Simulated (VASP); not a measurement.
Set up this calculation in VASP 6.6.1, as the native input.

```yaml
Task: relaxation of cell and atoms
Functional: PBE
Potentials_or_basis: VASP PAW PBE potentials, release 64 (Zn, Ge_d, O_h)
Cutoff: 1340 eV
k_mesh: 6 × 6 × 4
Occupations: gaussian, width 0.1 eV
Spin: no spin polarisation
Dipole_correction: no
Further_INCAR_settings: ALGO = Normal; EDIFF = 1e-07; IBRION = 2; EDIFFG = -0.04; NSW = 90; ISIF = 3
```

The structure of Zn3GeO lies in POSCAR:

```
Zn3GeO
1.0
    3.4999638000      0.0000000000      0.0000000000
    0.0000000000      3.4999638000      0.0000000000
    0.0000000000      0.0000000000      5.8626182900
Zn Ge O
3 1 1
Direct
    0.0000000000      0.0000000000      0.8254458400
    0.0000000000      0.0000000000      0.1745541600
    0.5000000000      0.5000000000      0.0000000000
    0.0000000000      0.0000000000      0.5000000000
    0.5000000000      0.5000000000      0.5000000000
```

The cell was generated, and may not be a known phase.

These files were run (other wordings do the same):

INCAR

```
SYSTEM = Zn3GeO
PREC = Accurate
ENCUT = 1340
EDIFF = 1E-7
ISMEAR = 0
SIGMA = 0.1
LREAL = .False.
LASPH = .True.
NELM = 120
ALGO = Normal
ISIF = 3
LWAVE = .False.
LCHARG = .False.
GGA = PE
IBRION = 2
NSW = 90
EDIFFG = -0.04
GGA_COMPAT = .False.
NELMIN = 4
```

KPOINTS

```
Automatic mesh
0
Gamma
  6 6 4
  0 0 0
```

Potentials or basis: VASP PAW PBE potentials, release 64 (Zn, Ge_d, O_h).

Run with:

```sh
$ cat potpaw_PBE.64/Zn/POTCAR potpaw_PBE.64/Ge_d/POTCAR potpaw_PBE.64/O_h/POTCAR > POTCAR
$ mpirun -np 1 vasp_std > vasp.out
```

It gave:

```json
{
  "Relaxed volume": "15.32 Å³/atom",
  "Relaxed cell": "a = 3.061 Å, b = 3.061 Å, c = 8.177 Å, α = 90.00°, β = 90.00°, γ = 90.00°",
  "Space group after relaxing (to 0.1 Å)": "P4/mmm (No. 123)",
  "Energy gained by relaxing": "1044.1 meV/atom",
  "Ionic steps": "16",
  "Pressure after relaxing": "0.2 GPa",
  "Largest force after relaxing": "0.036 eV/Å",
  "Band gap on the k mesh": "zero (bands 28 and 29 overlap by 2.56 eV)"
}
```

Caveat: a cell axis changed by over 15 % at a fixed basis, so the end point is rough.

Run time: 40 min on 1 thread of Intel(R) Xeon(R) 6975P-C (Granite Rapids), on a shared host, peak memory 0.59 GiB.
